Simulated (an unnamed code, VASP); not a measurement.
**Hf2Si in VASP and in the unnamed code**

File POSCAR:

```
Hf2Si
1.0
   -3.2558375624      3.2671089426      2.5817996185
    3.2696721442     -3.3036578502      2.6456923626
    3.2288684760      3.2766887639     -2.6281483337
Hf Si
4 2
Direct
    0.8375838124      0.6477639333      0.5011960718
    0.3444512279      0.8354640466      0.1810520348
    0.1611596586      0.3447014338      0.4963448871
    0.6450144328      0.1585558437      0.8048570565
    0.7609973863      0.7628270325      0.0135526970
    0.2570214359      0.2521287571     -0.0085572422
```

Contents of INCAR.step1:

```
SYSTEM = Hf2Si
ALGO = Normal
EDIFF = 1E-4
ENCUT = 520
GGA = PE
ISMEAR = 0
LASPH = .True.
LCHARG = .False.
LREAL = .False.
LWAVE = .True.
NBANDS = 33
NELM = 80
PREC = Accurate
SIGMA = 0.1
```

The input INCAR.step2:

```
SYSTEM = Hf2Si
ALGO = Normal
EDIFF = 1E-6
ENCUT = 520
ISIF = 2
ISMEAR = 0
ISTART = 1
LASPH = .True.
LCHARG = .False.
LMIXTAU = .True.
LREAL = .False.
LWAVE = .False.
METAGGA = R2SCAN
NBANDS = 33
NELM = 80
PREC = Accurate
SIGMA = 0.1
```

The input KPOINTS:

```
k-points
0
Gamma
  4 4 4
  0 0 0
```

Input for the unnamed code:

```yaml
crystal:
  lattice:
    - [-3.2558375624, 3.2671089426, 2.5817996185]
    - [3.2696721442, -3.3036578502, 2.6456923626]
    - [3.228868476, 3.2766887639, -2.6281483337]
  atoms:
    - { symbol: Hf, position: [0.8375838124, 0.6477639333, 0.5011960718] }
    - { symbol: Hf, position: [0.3444512279, 0.8354640466, 0.1810520348] }
    - { symbol: Hf, position: [0.1611596586, 0.3447014338, 0.4963448871] }
    - { symbol: Hf, position: [0.6450144328, 0.1585558437, 0.8048570565] }
    - { symbol: Si, position: [0.7609973863, 0.7628270325, 0.013552697] }
    - { symbol: Si, position: [0.2570214359, 0.2521287571, -0.0085572422] }
basis:
  ecutwfc: 500
kpoints:
  mp_grid: { grid: [4, 4, 4] }
hamiltonian:
  xc: r2scan
scf:
  occupations: { method: gaussian, width: 0.1 }
output:
  forces: true
  stress: true
  eigenvalues: true
```

Change from the starting cell: kmesh displaced: [4, 4, 4] Gamma-centred.

Alike in both runs: task single point; functional r2SCAN; k mesh 4 × 4 × 4; occupations gaussian, width 0.1 eV; no spin polarisation.

|  | VASP | unnamed code |
| --- | --- | --- |
| version | VASP 6.6.1 | unnamed code |
| potentials or method | VASP PAW PBE potentials, release 64 (Hf_pv, Si), cutoff 520 eV | scalar-relativistic, plane waves, PAW |
| valence electrons in the cell | 48 | 112 |

|  | VASP | unnamed code | unnamed code less VASP |
| --- | --- | --- | --- |
| gap on the k mesh at the Fermi level (eV) | none | none | - |
| pressure (GPa) | -0.2 | 0.3 | +0.52 |
| traceless stress, the component that is largest in VASP (GPa) | 2.69 | 2.68 | -0.015 |
| rms of the force components (eV/Å) | 0.418 | 0.419 | +0.0017 |

VASP's potentials were made for PBE, not for r2SCAN. Atom by atom the forces differ by 0.005 eV/Å (rms over components). A gap of «none» marks a metal or a gap that the smearing closes. The functional is the same, so the differences come from potentials, cutoffs and numerics. VASP's potentials hold 48 valence electrons a cell and the unnamed code's 112, so a difference there can come from the potentials and not from the codes.

The k mesh is coarse, so the values compare programs but aren't converged. Neither program's run includes spin-orbit coupling.

How long it took:

- unnamed code: 53 s of wall time on 1 thread of a virtual AMD Turin (Zen 5), started by `dft run input.yaml --threads 1 --pin off --max-ram 2560MiB --backend cpu --events-out ev --progress --plain --runs-dir out`.

Each time is that of a single run on a host shared with other jobs, which can slow it. A run may also have computed things that aren't shown. The unnamed code was a development build. These times show the scale of the cost.
